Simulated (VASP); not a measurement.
# TiH in VASP: further runs

TiH is run at these levels: LDA; tasks: single point.

All numbers are computed with VASP 6.6.1; they aren't measurements. Logs are shortened: lines on timing, memory, paths and dates and some standing lists are left out, and cuts for length are marked.

## 1. The cell of the first run

Symmetry: I4mm, No. 107, tetragonal system. Conventional cell: a = 2.901 Å, b = 2.901 Å, c = 4.199 Å, α = 90.00°, β = 90.00°, γ = 90.00°. Within 2.6 Å of Ti (site symmetry 4mm) lie 6 H at 1.98 to 2.22 Å. Within 2.6 Å of H (site symmetry 4mm) lie 6 Ti at 1.98 to 2.22 Å.

## 2. Single point, LDA (atoms displaced along a vibrational mode, the cell strained)

INCAR

```
PREC = Accurate
ENCUT = 520
EDIFF = 1E-6
ISMEAR = 0
SIGMA = 0.15
LREAL = False
LASPH = True
NELM = 60
ALGO = Normal
ISIF = 2
LWAVE = False
LCHARG = False
NBANDS = 14
```

KPOINTS

```
Automatic mesh
0
Gamma
  18 18 18
```

POSCAR

```
TiH
1.0
    0.0000000000      2.0516219871      2.0516219871
    2.0994247794      0.0000000000      2.0516219871
    2.0994247794      2.0516219871      0.0000000000
Ti H
1 1
Direct
   -0.0005727448      0.0005727448      0.0005727448
    0.5271979928      0.4728020072      0.4728020072
```

Potentials or basis: VASP PAW LDA potentials, release 64 (Ti_sv, H).

Command:

```bash
$ cat potpaw_LDA.64/Ti_sv/POTCAR potpaw_LDA.64/H/POTCAR > POTCAR
$ mpirun -np 1 vasp_std > vasp.out
```

OUTCAR:

```text
PREC = Accurate
   ENCUT = 520
   EDIFF = 1E-6
   ISMEAR = 0
   LREAL = False
   LASPH = True
   NELM = 60
   ISIF = 2

 ion  position               nearest neighbor table
   1  0.999  0.001  0.001-
   2  0.527  0.473  0.473-

  LATTYP: Found a body centered tetragonal cell.
 ALAT       =     2.9014316390
 C/A-ratio  =     1.4471647384

  Lattice vectors:

 A1 = (   2.0994247794,   0.0000000000,   2.0516219871)
 A2 = (   2.0994247794,   0.0000000000,  -2.0516219871)
 A3 = (  -2.0994247794,   2.0516219871,   0.0000000000)

Analysis of symmetry for initial positions (statically):
=====================================================================
 Subroutine PRICEL returns:
 Original cell was already a primitive cell.

 Routine SETGRP: Setting up the symmetry group for a
 body centered tetragonal supercell.

 Subroutine GETGRP returns: Found  8 space group operations
 (whereof  8 operations were pure point group operations)
 out of a pool of 16 trial point group operations.

The static configuration has the point symmetry C_4v.

Analysis of symmetry for dynamics (positions and initial velocities):
=====================================================================
 Subroutine PRICEL returns:
 Original cell was already a primitive cell.

 Routine SETGRP: Setting up the symmetry group for a
 body centered tetragonal supercell.

 Subroutine GETGRP returns: Found  8 space group operations
 (whereof  8 operations were pure point group operations)
 out of a pool of 16 trial point group operations.

The dynamic configuration has the point symmetry C_4v.

 Subroutine INISYM returns: Found  8 space group operations
 (whereof  8 operations are pure point group operations),
 and found     1 'primitive' translations

----------------------------------------------------------------------------------------

                                     Primitive cell

  volume of cell :      17.6736

  direct lattice vectors                    reciprocal lattice vectors
     0.000000000  2.051621987  2.051621987    -0.238160474  0.243709613  0.243709613
     2.099424779  0.000000000  2.051621987     0.238160474 -0.243709613  0.243709613
     2.099424779  2.051621987  0.000000000     0.238160474  0.243709613 -0.243709613

  length of vectors
     2.901431639  2.935427939  2.935427939     0.418938136  0.418938136  0.418938136

  position of ions in fractional coordinates (direct lattice)
     0.999427255  0.000572745  0.000572745
     0.527197993  0.472802007  0.472802007

  ion indices of the primitive-cell ions
   primitive index   ion index
                 1           1
                 2           2

----------------------------------------------------------------------------------------

 KPOINTS: Automatic mesh

Automatic generation of k-mesh.
 Grid dimensions read from file:
 generate k-points for:   18   18   18

 Generating k-lattice:

  Cartesian coordinates                     Fractional coordinates (reciprocal lattice)
    -0.013231137  0.013539423  0.013539423     0.055555556  0.000000000  0.000000000
     0.013231137 -0.013539423  0.013539423     0.000000000  0.055555556  0.000000000
     0.013231137  0.013539423 -0.013539423     0.000000000  0.000000000  0.055555556

  Length of vectors
     0.023274341  0.023274341  0.023274341

  Shift w.r.t. Gamma in fractional coordinates (k-lattice)
     0.000000000  0.000000000  0.000000000

 Subroutine IBZKPT returns following result:
 ===========================================

 Found    480 irreducible k-points:

 Following reciprocal coordinates:
            Coordinates               Weight
  0.000000  0.000000  0.000000      1.000000
  0.055556  0.000000  0.000000      8.000000
  0.111111  0.000000  0.000000      8.000000
  0.166667  0.000000  0.000000      8.000000
  0.222222  0.000000  0.000000      8.000000
  0.277778  0.000000  0.000000      8.000000
[... 16 lines left out ...]
 -0.277778  0.055556  0.000000     16.000000
 -0.222222  0.055556 -0.000000     16.000000
 [... further k-points ...]
   k-points           NKPTS =    480   k-points in BZ     NKDIM =    480   number of bands    NBANDS=     14
   number of dos      NEDOS =    301   number of ions     NIONS =      2
   total plane-waves  NPLWV =  13824
   dimension x,y,z NGX =    24 NGY =   24 NGZ =   24
   dimension x,y,z NGXF=    48 NGYF=   48 NGZF=   48
   ions per type =               1   1
   NGX,Y,Z   is equivalent  to a cutoff of  13.75, 13.59, 13.59 a.u.
   NGXF,Y,Z  is equivalent  to a cutoff of  27.50, 27.18, 27.18 a.u.
 SYSTEM =  unknown system
   PREC   = accura    normal or accurate (medium, high low for compatibility)
   ISTART =      0    job   : 0-new  1-cont  2-samecut
   ICHARG =      2    charge: 1-file 2-atom 10-const
   ISPIN  =      1    spin polarized calculation?
   LNONCOLLINEAR =      F non collinear calculations
   LSORBIT =      F    spin-orbit coupling
   LASPH  =      T    aspherical Exc in radial PAW
   ENCUT  =  520.0 eV  38.22 Ry    6.18 a.u.   5.39  5.46  5.46*2*pi/ulx,y,z
   NELM   =     60;   NELMIN=  2; NELMDL= -5     # of ELM steps
   EDIFF  = 0.1E-05   stopping-criterion for ELM
   LREAL  =      F    real-space projection
   EDIFFG = 0.1E-04   stopping-criterion for IOM
   NSW    =      0    number of steps for IOM
   IBRION =     -1    ionic relax: 0-MD 1-quasi-New 2-CG
   NFREE  =      0    steps in history (QN), initial steepest desc. (CG)
   ISIF   =      2    stress and relaxation
   ISYM   =      2    0-nonsym 1-usesym 2-fastsym
   POTIM  = 0.5000    time-step for ionic-motion
   TEBEG  =    0.0;   TEEND  =   0.0 temperature during run
   PSTRESS=    0.0 pullay stress
   NELECT =      13.0000    total number of electrons
   NUPDOWN=      -1.0000    fix difference up-down
   EMIN   =  10.00;   EMAX   =-10.00  energy-range for DOS
   EFERMI =   0.00;   METHOD = LEGACY
   ISMEAR =     0;   SIGMA  =   0.15  broadening in eV -4-tet -1-fermi 0-gaus
   EFERMI_NEDOS =   21; number of points for ismear=-14 and -15
   IALGO  =     38    algorithm
   IMIX   =      4    mixing-type and parameters
     AMIX     =   0.40;   BMIX     =  1.00
     AMIX_MAG =   1.60;   BMIX_MAG =  1.00
  volume/ion in A,a.u.               =       8.84        59.63
  Fermi-wavevector in a.u.,A,eV,Ry     =   1.477795  2.792628 29.713477  2.183879
  Thomas-Fermi vector in A             =   2.592155
   LORBIT       =      0    0 simple, 1 ext, 2 COOP (PROOUT), +10 PAW based schemes
   GGA     = CA    functional components
   LHFCALC =     F    Hartree Fock is set to
   AEXX    =    0.0000 exact exchange contribution
   IVDW    =     0    specifies the selected vdW correction
   LEPSILON=     F    determine dielectric tensor
   LRPA    =     F    only Hartree local field effects (RPA)
 non-spin polarized calculation
 Gauss-broadening in eV      SIGMA  =   0.15
  energy-cutoff  :      520.00
  volume of cell :       17.67
 maximum number of plane-waves:       501
 NGX is ok and might be reduce to    24

 number of electron      12.9999999 magnetization

 Free energy of the ion-electron system (eV)
  ---------------------------------------------------
  ext. energy  EPLUGINS =         0.00000000
  ---------------------------------------------------
  free energy    TOTEN  =       -12.88479565 eV

  energy without entropy =      -12.86281570  energy(sigma->0) =      -12.87380567

 E-fermi :   8.9047     XC(G=0): -12.3534

 val. band max:        8.9029085278   @ k =   0.4444   0.1667   0.0556
 cond. band min:       8.9198245333   @ k =   0.5000   0.1667   0.0556
 fundamental gap:      0.0169160055
 Fermi energy:         8.9046786035

 k-point     1 :       0.0000    0.0000    0.0000
  band No.  band energies     occupation
      1     -47.0719      2.00000
      2     -23.3515      2.00000
      3     -23.3515      2.00000
      4     -23.3395      2.00000
      5      -0.6205      2.00000
      6       9.4494      0.00000
      7       9.6436      0.00000
      8       9.6436      0.00000
      9      10.9749      0.00000
     10      11.1857      0.00000
     11      19.8516      0.00000
     12      23.7354      0.00000
     13      25.4216      0.00000
     14      25.6376      0.00000

 k-point     2 :       0.0556    0.0000    0.0000
  band No.  band energies     occupation
      1     -47.0680      2.00000
      2     -23.3718      2.00000
      3     -23.3538      2.00000
      4     -23.3449      2.00000
      5      -0.5307      2.00000
      6       9.4395      0.00000
      7       9.6188      0.00000
      8       9.6801      0.00000
      9      10.9432      0.00000
     10      11.1487      0.00000
     11      19.4830      0.00000
     12      23.8184      0.00000
     13      25.3431      0.00000
     14      25.7407      0.00000

 k-point     3 :       0.1111    0.0000    0.0000
  band No.  band energies     occupation
      1     -47.0569      2.00000
      2     -23.4358      2.00000
      3     -23.3604      2.00000
      4     -23.3542      2.00000
      5      -0.2662      2.00000
      6       9.2877      0.00030
      7       9.6505      0.00000
      8       9.7724      0.00000
      9      10.8771      0.00000
     10      11.0622      0.00000
     11      18.6372      0.00000
     12      23.9615      0.00000
     13      25.5359      0.00000
     14      26.0292      0.00000

 k-point     4 :       0.1667    0.0000    0.0000
  band No.  band energies     occupation
      1     -47.0398      2.00000
      2     -23.5341      2.00000
      3     -23.3704      2.00000
      4     -23.3673      2.00000
      5       0.1587      2.00000
      6       8.9719      0.52631
      7       9.7018      0.00000
      8       9.8578      0.00000
      9      10.8660      0.00000
     10      11.0051      0.00000
     11      17.6938      0.00000
     12      23.8507      0.00000
     13      25.9453      0.00000
     14      26.4444      0.00000

 k-point     5 :       0.2222    0.0000    0.0000
  band No.  band energies     occupation
      1     -47.0188      2.00000
      2     -23.6532      2.00000
      3     -23.3831      2.00000
      4     -23.3826      2.00000
      5       0.7210      2.00000
      6       8.5370      1.99947
      7       9.6533      0.00000
      8       9.8402      0.00000
      9      11.0127      0.00000
     10      11.0895      0.00000
     11      16.8732      0.00000
[... 276 lines left out ...]
 k-point    22 :      -0.3333    0.0556    0.0000
  band No.  band energies     occupation
      1     -46.9669      2.00000
      2     -23.9212      2.00000
      3     -23.4380      2.00000
      4     -23.4123      2.00000
      5       2.4019      2.00000
      6       7.1827      2.00000
      7       9.2808      0.00039
      8       9.4490      0.00000
      9      11.5868      0.00000
     10      11.9966      0.00000
     11      16.0411      0.00000
     12      20.5750      0.00000
     13      26.0773      0.00000
     14      28.2032      0.00000

 k-point    23 :      -0.2778    0.0556    0.0000
  band No.  band energies     occupation
      1     -46.9869      2.00000
      2     -23.8139      2.00000
      3     -23.4264      2.00000
      4     -23.3968      2.00000
      5       1.6662      2.00000
      6       7.8168      2.00000
      7       9.4240      0.00000
      8       9.6160      0.00000
      9      11.1975      0.00000
     10      11.7046      0.00000
     11      16.2511      0.00000
     12      21.7571      0.00000
     13      26.1291      0.00000
     14      28.0222      0.00000

 k-point    24 :      -0.2222    0.0556   -0.0000
  band No.  band energies     occupation
      1     -47.0090      2.00000
      2     -23.6934      2.00000
      3     -23.4121      2.00000
      4     -23.3808      2.00000
      5       0.9826      2.00000
      6       8.3745      2.00000
      7       9.5771      0.00000
      8       9.7848      0.00000
      9      10.8560      0.00000
     10      11.4170      0.00000
     11      16.7244      0.00000
     12      22.8521      0.00000
     13      26.0947      0.00000
     14      27.4496      0.00000

 [... further k-points ...]

------------------------ aborting loop because EDIFF is reached ----------------------------------------

  FORCE on cell =-STRESS in cart. coord.  units (eV):
  Direction    XX          YY          ZZ          XY          YZ          ZX
  --------------------------------------------------------------------------------------
  -------------------------------------------------------------------------------------
  Total       -0.0579524     -0.4592459     -0.4592459      0.0000000      0.0000000      0.0000000
  in kB       -5.2536025    -41.6323457    -41.6323457      0.0000000      0.0000000      0.0000000
  external PRESSURE =     -29.5060980 kB  Pullay stress =       0.0000000 kB

 VOLUME and BASIS-vectors are now :
 -----------------------------------------------------------------------------
  energy-cutoff  :      520.00
  volume of cell :       17.67
      direct lattice vectors                 reciprocal lattice vectors
     0.000000000  2.051621987  2.051621987    -0.238160474  0.243709613  0.243709613
     2.099424779  0.000000000  2.051621987     0.238160474 -0.243709613  0.243709613
     2.099424779  2.051621987  0.000000000     0.238160474  0.243709613 -0.243709613

 POSITION                                       TOTAL-FORCE (eV/Angst)
 -----------------------------------------------------------------------------------
      0.00240      2.05162      2.05162        -0.283699      0.000000      0.000000
      1.98522      2.05162      2.05162         0.283699      0.000000      0.000000
 -----------------------------------------------------------------------------------
    total drift:                                0.000107     -0.000000     -0.000000

  FREE ENERGIE OF THE ION-ELECTRON SYSTEM (eV)
  ---------------------------------------------------
  free  energy   TOTEN  =       -12.8847956485 eV

  energy  without entropy=      -12.8628157000  energy(sigma->0) =      -12.87380567
```

Wall time 3.2 min (1 thread of Intel Xeon 8259CL, shared host); peak memory 0.23 GiB.

What came out:

| Quantity | Value |
| --- | --- |
| Free energy | -12.8848 eV |
| Pressure | -3.0 GPa |
| Largest force | 0.284 eV/Å |
| Band gap on the k mesh | zero (an odd number of electrons rules out a gap without spin polarisation) |

Forces on the atoms (eV/Å):
```
Ti  -0.284  0.000  0.000
H    0.284  0.000  0.000
```

Caveat: the cell differs from its parent crystal (atoms displaced along a vibrational mode, the cell strained); an odd number of electrons without spin polarisation forces a metal; a magnetic or distorted state may lie lower.

## 3. Single point, LDA (atoms displaced along a vibrational mode, the cell strained)

INCAR

```
ALGO     = Normal         # electronic algorithm
EDIFF    = 1E-6           # SCF threshold, eV
ENCUT    = 520            # plane-wave cutoff, eV
GGA      = CA             # functional
ISIF     = 2              # what is computed and relaxed
ISMEAR   = 0              # smearing method
LASPH    = True           # aspherical terms in the spheres
LCHARG   = True           # write CHGCAR
LELF     = True           # ELF
LREAL    = False          # projectors in reciprocal space
LVHAR    = True         
LWAVE    = False          # write WAVECAR
NBANDS   = 14             # bands
NELM     = 80             # most SCF steps
PREC     = Accurate       # precision mode
SIGMA    = 0.15           # smearing width, eV
```

KPOINTS

```
k-points
0
Gamma
  18 18 18
```

POSCAR

```
TiH
1.0
    0.0000000000      2.0516219871      2.0516219871
    2.0994247794      0.0000000000      2.0516219871
    2.0994247794      2.0516219871      0.0000000000
Ti H
1 1
Direct
   -0.0001909149      0.0001909149      0.0001909149
    0.5090659976      0.4909340024      0.4909340024
```

Potentials or basis: VASP PAW LDA potentials, release 64 (Ti_sv, H).

Command:

```bash
$ cat potpaw_LDA.64/Ti_sv/POTCAR potpaw_LDA.64/H/POTCAR > POTCAR
$ mpirun -np 1 vasp_std > vasp.out
```

Wall time 3.1 min (1 thread of Intel Xeon 8259CL, shared host); peak memory 0.23 GiB.

It converged, with:

```yaml
Free_energy: -12.8989 eV
Pressure: -3.3 GPa
Largest_force: 0.087 eV/Å
Band_gap_on_the_k_mesh: zero (an odd number of electrons rules out a gap without spin polarisation)
```

Forces in eV/Å, atoms in the order of the input:
```
Ti  -0.087  0.000  0.000
H    0.087  0.000  0.000
```

Stress tensor (GPa, compression positive):
```
-2.73  0.00  0.00
 0.00 -3.66  0.00
 0.00  0.00 -3.66
```

Levels at points of the mesh, in eV from the Fermi level:
| k point | band 3 | band 4 | band 5 | band 6 | band 7 | band 8 | band 9 | band 10 |
| --- | --- | --- | --- | --- | --- | --- | --- | --- |
| (0.00, 0.00, 0.00) | -32.26 | -32.25 | -9.54 | 0.54 | 0.74 | 0.74 | 2.07 | 2.28 |
| (0.50, 0.00, 0.00) | -32.35 | -32.33 | -4.95 | -3.18 | 0.14 | 0.33 | 3.34 | 3.43 |
| (0.50, 0.50, 0.00) | -32.53 | -32.48 | -6.92 | -1.96 | 1.95 | 3.28 | 3.70 | 3.84 |
| (0.00, 0.50, 0.50) | -32.49 | -32.49 | -6.94 | -1.92 | 1.54 | 3.28 | 3.77 | 3.77 |

Caveat: the cell differs from its parent crystal (atoms displaced along a vibrational mode, the cell strained); the cell stands under tension; an odd number of electrons without spin polarisation forces a metal; a magnetic or distorted state may lie lower.

[end of part 1 of 2]
